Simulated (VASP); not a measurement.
A run of VASP 6.6.1 is set up as follows.

Contents of INCAR:

```
SYSTEM = SiC3
PREC = Accurate
ENCUT = 600
EDIFF = 1E-6
ISMEAR = 0
SIGMA = 0.01
LREAL = .FALSE.
LASPH = .TRUE.
NELM = 120
ALGO = Normal
ISIF = 2
LWAVE = .FALSE.
LCHARG = .FALSE.
GGA = CA
NBANDS = 16
GGA_COMPAT = .FALSE.
```

The input KPOINTS:

```
regular mesh
0
G
  2 2 2
  0 0 0
```

Contents of POSCAR:

```
SiC3
1.0
    2.7964006874      0.0000000000      0.0000000000
    0.0000000000      2.7964006874      0.0000000000
    0.0000000000      0.0000000000      4.0900436006
C Si
3 1
Direct
    0.5000000000      0.0000000000      0.7862689761
    0.5000000000      0.5000000000      0.0000000000
    0.0000000000      0.5000000000      0.2137310239
    0.0000000000      0.0000000000      0.5000000000
```

Potentials or basis: VASP PAW LDA potentials, release 64 (C, Si).

Command:

```sh
$ cat potpaw_LDA.64/C/POTCAR potpaw_LDA.64/Si/POTCAR > POTCAR
$ mpirun -np 1 vasp_std > vasp.out
```

**Question.** Predict the pressure.

**Answer.** -1.1 GPa.

**Question.** Estimate the band gap on the k mesh.

**Answer.** 1.36 eV, indirect (least direct gap 1.65 eV).

**Question.** What does it give for the largest force?

**Answer.** 0.386 eV/Å.

Forces on the atoms (eV/Å):
```
C    0.000  0.000  0.386
C    0.000  0.000  0.000
C    0.000  0.000 -0.386
Si   0.000  0.000  0.000
```

Caveat: the k points lie up to 1.12 Å⁻¹ apart. A k mesh can miss the band edges.

Run time: the LDA single point behind this (4 atoms in its input) took 3.6 s on one MPI rank of Intel Xeon 6975P-C. The host was shared, so the time is rough.
